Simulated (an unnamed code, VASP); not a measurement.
# Two plane-wave programs on CsGa2

```
Cs Ga
1.0
     0.00000    4.47298    4.47298
     4.47298    0.00000    4.47298
     4.47298    4.47298    0.00000
Cs Ga
2 4
Direct
  0.00000 0.00000 0.00000
  0.25000 0.25000 0.25000
  0.62500 0.62500 0.62500
  0.12500 0.62500 0.62500
  0.62500 0.62500 0.12500
  0.62500 0.12500 0.62500
```

Alike in both runs: functional PBE; k mesh 8 × 8 × 8; occupations gaussian, width 0.1 eV; no spin polarisation.

The unnamed code relaxed the structure, and its values are those at the end. VASP's run is a single point on that final structure, the one shown.

|  | VASP | unnamed code |
| --- | --- | --- |
| version | VASP 6.6.1 | unnamed code |
| potentials or method | VASP PAW PBE potentials, release 64 (Cs_sv, Ga_d) | scalar-relativistic, plane waves, PAW |
| plane-wave cutoff (eV) | 520 | 420 |
| valence electrons in the cell | 70 | 70 |

The unnamed code gave:

```
gap on the k mesh at the Fermi level (eV) : none
pressure (GPa)                            : 0.0
```

Estimate VASP's values.

gap on the k mesh at the Fermi level (eV): none; pressure (GPa): 0.1.

A gap of «none» marks a metal or a gap that the smearing closes. The functional is the same, so the differences come from potentials, cutoffs and numerics.

Neither program's run includes spin-orbit coupling.

How long it took:

|  | unnamed code | VASP |
| --- | --- | --- |
| wall time | 112 s | not given |
| run on | 1 thread | 1 core |
| processor | Intel Xeon Platinum 8259CL (Skylake/Cascade Lake) | virtual AMD Turin |
| launch command | `dft run input.yaml --threads 1 --pin off --max-ram 2560MiB --backend cpu --events-out ev --progress --plain --runs-dir out` | `mpirun -np 1 vasp_std > vasp.out` |

Each time is that of a single run on a shared host, so it is rough. The unnamed code's time covers its whole relaxation, of 5 steps. The unnamed code was a development build.
